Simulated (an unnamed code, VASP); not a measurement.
**Rh in VASP and in the unnamed code**

```
Rh
1.0
     0.00000    1.90155    1.86352
     1.90155    0.00000    1.86352
     1.90155    1.90155    0.00000
Rh
1
Cartesian
  0.0000 0.0000 0.0000
```

Change from the starting cell: strain -0.0200 x Voigt [0, 0, 1, 0, 0, 0], atoms carried along.

Alike in both runs: task single point; functional r2SCAN; k mesh 22 × 22 × 22; occupations gaussian, width 0.15 eV; no spin polarisation.

```csv
,VASP,unnamed code
version,VASP 6.6.1,unnamed code
potentials or method,"VASP PAW PBE potentials, release 64 (Rh_pv)","scalar-relativistic, plane waves, PAW"
plane-wave cutoff (eV),520,500
valence electrons in the cell,15,17
```

VASP gave:

| Quantity | Value |
| --- | --- |
| gap on the k mesh at the Fermi level (eV) | none |
| pressure (GPa) | 6.7 |
| traceless stress, the component that is largest in VASP (GPa) | 3.44 |

**Question.** What did the unnamed code give for the same quantities?

**Answer.** gap on the k mesh at the Fermi level (eV): none; pressure (GPa): 5.4; traceless stress, the component that is largest in VASP (GPa): 3.42.

VASP's potentials were made for PBE, not for r2SCAN. A gap of «none» marks a metal or a gap that the smearing closes. With one functional, cell and mesh, what is left measures potentials, basis and numerics. VASP's potentials hold 15 valence electrons a cell and the unnamed code's 17, so a difference there can come from the potentials and not from the codes.

Time and hardware:

|  | VASP | unnamed code |
| --- | --- | --- |
| wall time | not given | 13 s |
| run on | 1 core | 1 thread |
| processor | Intel Xeon 6975P-C (Granite Rapids) | Intel Xeon at 2.7 GHz |
| launch command | `mpirun -np 1 vasp_std > vasp.out` | `dft run input.yaml --threads 1 --pin off --max-ram 2560MiB --backend cpu --events-out ev --progress --plain --runs-dir out` |

Each time is that of a single run on a shared host, so it is rough. A time includes anything else that the run computed. The unnamed code was a development build. These times show the scale of the cost.
